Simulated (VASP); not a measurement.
# SmTi (Pm-3m) in VASP: single point with PBE+U

Aim: the single point of SmTi with PBE+U.

Program: VASP 6.6.1. These are calculated values, not measurements. Logs are shortened: lines on timing, memory, paths and dates and some standing lists are left out, and cuts for length are marked.

## (1) The cell of the first run

Symmetry: Pm-3m, No. 221, cubic system. The conventional cell has a = 3.839 Å, b = 3.839 Å, c = 3.839 Å, α = 90.00°, β = 90.00°, γ = 90.00°. Within 4.4 Å of Sm (site symmetry m-3m) lie 8 Ti at 3.33 Å and 6 Sm at 3.84 Å. Ti (site symmetry m-3m) has 8 Sm at 3.33 Å and 6 Ti at 3.84 Å within 4.4 Å.

## (2) Single point, PBE+U, collinear spin, ferromagnetic start

File INCAR:

```
SYSTEM = SmTi
ALGO = Normal
EDIFF = 1E-6
ENCUT = 600
GGA = PE
GGA_COMPAT = .FALSE.
ISIF = 2
ISMEAR = 1
ISPIN = 2
LASPH = .TRUE.
LCHARG = .FALSE.
LDAU = .TRUE.
LDAUJ = 0 0
LDAUL = 3 2
LDAUPRINT = 1
LDAUTYPE = 2
LDAUU = 4.89 1.92
LMAXMIX = 6
LORBIT = 11
LREAL = .FALSE.
LWAVE = .FALSE.
MAGMOM = 6.1 2.2
NBANDS = 25
NELM = 200
PREC = Accurate
SIGMA = 0.15
```

File KPOINTS:

```
k-points
0
G
  5 5 5
  0 0 0
```

File POSCAR:

```
SmTi
1.0
    3.8394699500      0.0000000000      0.0000000000
    0.0000000000      3.8394699500      0.0000000000
    0.0000000000      0.0000000000      3.8394699500
Sm Ti
1 1
Direct
    0.0000000000      0.0000000000      0.0000000000
    0.5000000000      0.5000000000      0.5000000000
```

Potentials or basis: VASP PAW PBE potentials, release 64 (Sm, Ti_sv).

On the command line:

```
> cat potpaw_PBE.64/Sm/POTCAR potpaw_PBE.64/Ti_sv/POTCAR > POTCAR
> mpirun -np 1 vasp_std > vasp.out
```

OUTCAR:

```text
SYSTEM = SmTi
   EDIFF = 1E-6
   ENCUT = 600
   GGA = PE
   ISIF = 2
   ISMEAR = 1
   ISPIN = 2
   LASPH = .TRUE.
   LORBIT = 11
   LREAL = .FALSE.
   NELM = 200
   PREC = Accurate

 ion  position               nearest neighbor table
   1  0.000  0.000  0.000-
   2  0.500  0.500  0.500-

  LATTYP: Found a simple cubic cell.
 ALAT       =     3.8394699500

  Lattice vectors:

 A1 = (   3.8394699500,   0.0000000000,   0.0000000000)
 A2 = (   0.0000000000,   3.8394699500,   0.0000000000)
 A3 = (   0.0000000000,   0.0000000000,   3.8394699500)

Analysis of symmetry for initial positions (statically):
=====================================================================
 Subroutine PRICEL returns:
 Original cell was already a primitive cell.

 Routine SETGRP: Setting up the symmetry group for a
 simple cubic supercell.

 Subroutine GETGRP returns: Found 48 space group operations
 (whereof 48 operations were pure point group operations)
 out of a pool of 48 trial point group operations.

The static configuration has the point symmetry O_h .

Analysis of symmetry for dynamics (positions and initial velocities):
=====================================================================
 Subroutine PRICEL returns:
 Original cell was already a primitive cell.

 Routine SETGRP: Setting up the symmetry group for a
 simple cubic supercell.

 Subroutine GETGRP returns: Found 48 space group operations
 (whereof 48 operations were pure point group operations)
 out of a pool of 48 trial point group operations.

The dynamic configuration has the point symmetry O_h .

Analysis of structural, dynamic, and magnetic symmetry:
=====================================================================
 Subroutine PRICEL returns:
 Original cell was already a primitive cell.

 Routine SETGRP: Setting up the symmetry group for a
 simple cubic supercell.

 Subroutine GETGRP returns: Found 48 space group operations
 (whereof 48 operations were pure point group operations)
 out of a pool of 48 trial point group operations.

The overall configuration has the point symmetry O_h .

 Subroutine INISYM returns: Found 48 space group operations
 (whereof 48 operations are pure point group operations),
 and found     1 'primitive' translations

----------------------------------------------------------------------------------------

                                     Primitive cell

  volume of cell :      56.5997

  direct lattice vectors                    reciprocal lattice vectors
     3.839469950  0.000000000  0.000000000     0.260452618  0.000000000  0.000000000
     0.000000000  3.839469950  0.000000000     0.000000000  0.260452618  0.000000000
     0.000000000  0.000000000  3.839469950     0.000000000  0.000000000  0.260452618

  length of vectors
     3.839469950  3.839469950  3.839469950     0.260452618  0.260452618  0.260452618

  position of ions in fractional coordinates (direct lattice)
     0.000000000  0.000000000  0.000000000
     0.500000000  0.500000000  0.500000000

  ion indices of the primitive-cell ions
   primitive index   ion index
                 1           1
                 2           2

----------------------------------------------------------------------------------------

 KPOINTS: k-points

Automatic generation of k-mesh.
 Grid dimensions read from file:
 generate k-points for:    5    5    5

 Generating k-lattice:

[... 108 lines left out ...]
  0.0000 -0.0000 -0.0000  0.0002  0.0000  0.0000 -0.0000
 -0.0000 -0.0000  0.0000  0.0000  0.0003  0.0000  0.0001
 -0.0000  0.0000 -0.0000  0.0000  0.0000  0.0004 -0.0000
  0.0000  0.0000 -0.0000 -0.0000  0.0001 -0.0000  0.0003

 occupancies and eigenvectors

  o =  0.0002  v =  0.0000  0.0000  0.0000  0.0000  0.0000  0.0000  0.0000  0.0000  1.0000  0.0000  0.0000  0.0000 -0.0000 -0.0000      0.0000  0.0000  0.0000  0.0000  0.0000  0.0000  0.0000  0.0000  0.0000  0.0000  0.0000  0.0000  0.0000  0.0000
  o =  0.0002  v =  0.0000  0.0000  0.0000  0.0000  0.0000  0.0000  0.0000  0.0146 -0.0000  0.0113 -0.0000  0.6123 -0.0000 -0.7904      0.0000  0.0000  0.0000  0.0000  0.0000  0.0000  0.0000  0.0000  0.0000  0.0000  0.0000  0.0000  0.0000  0.0000
  o =  0.0002  v =  0.0000  0.0000  0.0000  0.0000  0.0000  0.0000  0.0000 -0.7904  0.0000 -0.6123  0.0000  0.0113 -0.0000 -0.0146      0.0000  0.0000  0.0000  0.0000  0.0000  0.0000  0.0000  0.0000  0.0000  0.0000  0.0000  0.0000  0.0000  0.0000
  o =  0.0002  v =  0.0000  0.0000  0.0000  0.0000  0.0000  0.0000  0.0000 -0.0000  0.0000 -0.0000 -1.0000 -0.0000  0.0000  0.0000      0.0000  0.0000  0.0000  0.0000  0.0000  0.0000  0.0000  0.0000  0.0000  0.0000  0.0000  0.0000  0.0000  0.0000
  o =  0.0004  v =  0.0000  0.0000  0.0000  0.0000  0.0000  0.0000  0.0000  0.0000 -0.0000 -0.0000 -0.0000 -0.0000 -1.0000 -0.0000      0.0000  0.0000  0.0000  0.0000  0.0000  0.0000  0.0000  0.0000  0.0000  0.0000  0.0000  0.0000  0.0000  0.0000
  o =  0.0004  v =  0.0000  0.0000  0.0000  0.0000  0.0000  0.0000  0.0000  0.0001 -0.0000 -0.0001 -0.0000 -0.7906  0.0000 -0.6124      0.0000  0.0000  0.0000  0.0000  0.0000  0.0000  0.0000  0.0000  0.0000  0.0000  0.0000  0.0000  0.0000  0.0000
  o =  0.0004  v =  0.0000  0.0000  0.0000  0.0000  0.0000  0.0000  0.0000 -0.6124 -0.0000  0.7906 -0.0000 -0.0001 -0.0000 -0.0001      0.0000  0.0000  0.0000  0.0000  0.0000  0.0000  0.0000  0.0000  0.0000  0.0000  0.0000  0.0000  0.0000  0.0000
  o =  0.5005  v =  0.6124  0.0000 -0.7906  0.0000 -0.0000 -0.0000  0.0000  0.0000  0.0000  0.0000  0.0000  0.0000  0.0000  0.0000      0.0000  0.0000  0.0000  0.0000  0.0000  0.0000  0.0000  0.0000  0.0000  0.0000  0.0000  0.0000  0.0000  0.0000
  o =  0.5005  v =  0.0000 -0.0000 -0.0000  0.0000 -0.7906  0.0000 -0.6124  0.0000  0.0000  0.0000  0.0000  0.0000  0.0000  0.0000      0.0000  0.0000  0.0000  0.0000  0.0000  0.0000  0.0000  0.0000  0.0000  0.0000  0.0000  0.0000  0.0000  0.0000
  o =  0.5005  v =  0.0000  0.0000  0.0000 -0.0000 -0.0000 -1.0000 -0.0000  0.0000  0.0000  0.0000  0.0000  0.0000  0.0000  0.0000      0.0000  0.0000  0.0000  0.0000  0.0000  0.0000  0.0000  0.0000  0.0000  0.0000  0.0000  0.0000  0.0000  0.0000
  o =  0.9764  v =  0.0000 -1.0000  0.0000  0.0000  0.0000  0.0000 -0.0000  0.0000  0.0000  0.0000  0.0000  0.0000  0.0000  0.0000      0.0000  0.0000  0.0000  0.0000  0.0000  0.0000  0.0000  0.0000  0.0000  0.0000  0.0000  0.0000  0.0000  0.0000
  o =  0.9789  v =  0.0000  0.0000  0.0000  1.0000  0.0000 -0.0000 -0.0000  0.0000  0.0000  0.0000  0.0000  0.0000  0.0000  0.0000      0.0000  0.0000  0.0000  0.0000  0.0000  0.0000  0.0000  0.0000  0.0000  0.0000  0.0000  0.0000  0.0000  0.0000
  o =  0.9789  v = -0.7906  0.0000 -0.6124  0.0000 -0.0000 -0.0000  0.0000  0.0000  0.0000  0.0000  0.0000  0.0000  0.0000  0.0000      0.0000  0.0000  0.0000  0.0000  0.0000  0.0000  0.0000  0.0000  0.0000  0.0000  0.0000  0.0000  0.0000  0.0000
  o =  0.9789  v =  0.0000 -0.0000  0.0000  0.0001 -0.6124 -0.0000  0.7906  0.0000  0.0000  0.0000  0.0000  0.0000  0.0000  0.0000      0.0000  0.0000  0.0000  0.0000  0.0000  0.0000  0.0000  0.0000  0.0000  0.0000  0.0000  0.0000  0.0000  0.0000

atom =   2  type =  2  l = 2

 onsite density matrix

spin component  1

  0.4511 -0.0000  0.0000  0.0000 -0.0000
 -0.0000  0.4511 -0.0000  0.0000 -0.0000
  0.0000 -0.0000  0.1660  0.0000 -0.0000
  0.0000  0.0000  0.0000  0.4511  0.0000
 -0.0000 -0.0000 -0.0000  0.0000  0.1660

spin component  2

  0.0138 -0.0000 -0.0000  0.0000  0.0000
 -0.0000  0.0138 -0.0000 -0.0000  0.0000
 -0.0000 -0.0000  0.0655 -0.0000  0.0000
  0.0000 -0.0000 -0.0000  0.0138 -0.0000
  0.0000  0.0000  0.0000 -0.0000  0.0655

 occupancies and eigenvectors

  o =  0.0138  v =  0.0000  0.0000  0.0000  0.0000  0.0000  0.0000  0.9816  0.0000 -0.1909  0.0000      0.0000  0.0000  0.0000  0.0000  0.0000  0.0000  0.0000  0.0000  0.0000  0.0000
  o =  0.0138  v =  0.0000  0.0000  0.0000  0.0000  0.0000  0.0000 -0.1909 -0.0000 -0.9816 -0.0000      0.0000  0.0000  0.0000  0.0000  0.0000  0.0000  0.0000  0.0000  0.0000  0.0000
  o =  0.0138  v =  0.0000  0.0000  0.0000  0.0000  0.0000  1.0000  0.0000  0.0000  0.0000  0.0000      0.0000  0.0000  0.0000  0.0000  0.0000  0.0000  0.0000  0.0000  0.0000  0.0000
  o =  0.0655  v =  0.0000  0.0000  0.0000  0.0000  0.0000  0.0000 -0.0000 -0.0217 -0.0000  0.9998      0.0000  0.0000  0.0000  0.0000  0.0000  0.0000  0.0000  0.0000  0.0000  0.0000
  o =  0.0655  v =  0.0000  0.0000  0.0000  0.0000  0.0000  0.0000 -0.0000  0.9998 -0.0000  0.0217      0.0000  0.0000  0.0000  0.0000  0.0000  0.0000  0.0000  0.0000  0.0000  0.0000
  o =  0.1660  v =  0.0000 -0.0000  0.9999  0.0000 -0.0103  0.0000  0.0000  0.0000  0.0000  0.0000      0.0000  0.0000  0.0000  0.0000  0.0000  0.0000  0.0000  0.0000  0.0000  0.0000
  o =  0.1660  v =  0.0000 -0.0000  0.0103  0.0000  0.9999  0.0000  0.0000  0.0000  0.0000  0.0000      0.0000  0.0000  0.0000  0.0000  0.0000  0.0000  0.0000  0.0000  0.0000  0.0000
  o =  0.4511  v =  1.0000  0.0000  0.0000  0.0000  0.0000  0.0000  0.0000  0.0000  0.0000  0.0000      0.0000  0.0000  0.0000  0.0000  0.0000  0.0000  0.0000  0.0000  0.0000  0.0000
  o =  0.4511  v =  0.0000  0.1964  0.0000 -0.9805  0.0000  0.0000  0.0000  0.0000  0.0000  0.0000      0.0000  0.0000  0.0000  0.0000  0.0000  0.0000  0.0000  0.0000  0.0000  0.0000
  o =  0.4511  v =  0.0000  0.9805  0.0000  0.1964  0.0000  0.0000  0.0000  0.0000  0.0000  0.0000      0.0000  0.0000  0.0000  0.0000  0.0000  0.0000  0.0000  0.0000  0.0000  0.0000

 number of electron      28.0000010 magnetization       8.5596040

 Free energy of the ion-electron system (eV)
  ---------------------------------------------------
  ext. energy  EPLUGINS =         0.00000000
  ---------------------------------------------------
  free energy    TOTEN  =       -12.76154728 eV

  energy without entropy =      -12.75929163  energy(sigma->0) =      -12.76079540

 E-fermi :   4.1545     XC(G=0):  -9.9624

 val. band max:        4.1388141236   @ k =   0.4000   0.4000   0.2000
 cond. band min:       4.1551247689   @ k =   0.4000   0.2000   0.0000
 fundamental gap:      0.0163106453
 Fermi energy:         4.1545027655

 spin component 1

 k-point     1 :       0.0000    0.0000    0.0000
  band No.  band energies     occupation
      1     -53.6338      1.00000
      2     -35.6933      1.00000
      3     -29.8815      1.00000
      4     -29.8815      1.00000
      5     -29.8815      1.00000
      6     -15.1333      1.00000
[... 269 lines left out ...]
     24       8.5626      0.00000
     25       9.0127      0.00000
 Fermi energy:         4.1545027655

 spin component 2

 k-point     1 :       0.0000    0.0000    0.0000
  band No.  band energies     occupation
      1     -52.1651      1.00000
      2     -33.0571      1.00000
      3     -28.4088      1.00000
      4     -28.4088      1.00000
      5     -28.4088      1.00000
      6     -13.1471      1.00000
[... 269 lines left out ...]
     24      10.9326      0.00000
     25      10.9326      0.00000

------------------------ aborting loop because EDIFF is reached ----------------------------------------

  FORCE on cell =-STRESS in cart. coord.  units (eV):
  Direction    XX          YY          ZZ          XY          YZ          ZX
  --------------------------------------------------------------------------------------
  -------------------------------------------------------------------------------------
  Total       -0.2132531     -0.2132531     -0.2132531     -0.0000000     -0.0000000     -0.0000000
  in kB       -6.0365948     -6.0365948     -6.0365948     -0.0000000     -0.0000000     -0.0000000
  external PRESSURE =      -6.0365948 kB  Pullay stress =       0.0000000 kB

 VOLUME and BASIS-vectors are now :
 -----------------------------------------------------------------------------
  energy-cutoff  :      600.00
  volume of cell :       56.60
      direct lattice vectors                 reciprocal lattice vectors
     3.839469950  0.000000000  0.000000000     0.260452618  0.000000000  0.000000000
     0.000000000  3.839469950  0.000000000     0.000000000  0.260452618  0.000000000
     0.000000000  0.000000000  3.839469950     0.000000000  0.000000000  0.260452618

 POSITION                                       TOTAL-FORCE (eV/Angst)
 -----------------------------------------------------------------------------------
      0.00000      0.00000      0.00000         0.000000      0.000000      0.000000
      1.91973      1.91973      1.91973         0.000000      0.000000      0.000000
 -----------------------------------------------------------------------------------
    total drift:                                0.000000      0.000000     -0.000000

  FREE ENERGIE OF THE ION-ELECTRON SYSTEM (eV)
  ---------------------------------------------------
  free  energy   TOTEN  =       -12.7615472809 eV

  energy  without entropy=      -12.7592916287  energy(sigma->0) =      -12.76079540

 total charge

# of ion       s       p       d       f       tot
--------------------------------------------------
    1        2.067   5.630   0.506   5.408  13.611
    2        2.232   6.027   1.843   0.000  10.102
--------------------------------------------------
tot          4.300  11.656   2.349   5.408  23.713

 magnetization (x)

# of ion       s       p       d       f       tot
--------------------------------------------------
    1       -0.009  -0.046   0.238   5.404   5.588
    2        0.011   0.048   1.503   0.000   1.562
--------------------------------------------------
tot          0.002   0.003   1.741   5.404   7.149
```

Run time: 1.9 min. Hardware: 1 thread of Intel Xeon 8481C, shared host; peak memory 0.23 GiB.

Results:

* Free energy: -12.7615 eV
* Pressure: -0.6 GPa
* Net moment: 8.56 μB per cell
* Site moments: Sm +5.59; Ti +1.56 μB
* Valence electrons inside the program's atomic spheres: Sm 13.61; Ti 10.10

Levels at points of the mesh, in eV from the Fermi level:
Spin up:
```tsv
k point	band 15	band 16	band 17	band 18	band 19	band 20	band 21	band 22
(0.00, 0.00, 0.00)	-1.61	-0.12	-0.12	-0.12	0.13	0.13	0.13	2.80
```
Spin down:
| k point | band 8 | band 9 | band 10 | band 11 | band 12 | band 13 |
| --- | --- | --- | --- | --- | --- | --- |
| (0.00, 0.00, 0.00) | -17.30 | -4.04 | -0.59 | -0.59 | 2.45 | 2.45 |

Eigenvalues of the final occupation matrices:
| site | spin | trace | eigenvalues |
| --- | --- | --- | --- |
| site 1 f | 1 | 5.41 | 0.50 0.50 0.50 0.98 0.98 0.98 0.98 |
| site 1 f | 2 | 0.00 | 0.00 0.00 0.00 0.00 0.00 0.00 0.00 |
| site 2 d | 1 | 1.69 | 0.17 0.17 0.45 0.45 0.45 |
| site 2 d | 2 | 0.17 | 0.01 0.01 0.01 0.07 0.07 |

Caveat: the magnetic or orbital state may not be the lowest; spin-orbit coupling is left out, which moves the levels of the heavy elements. The state reached can hang on the start; a lower one may exist.
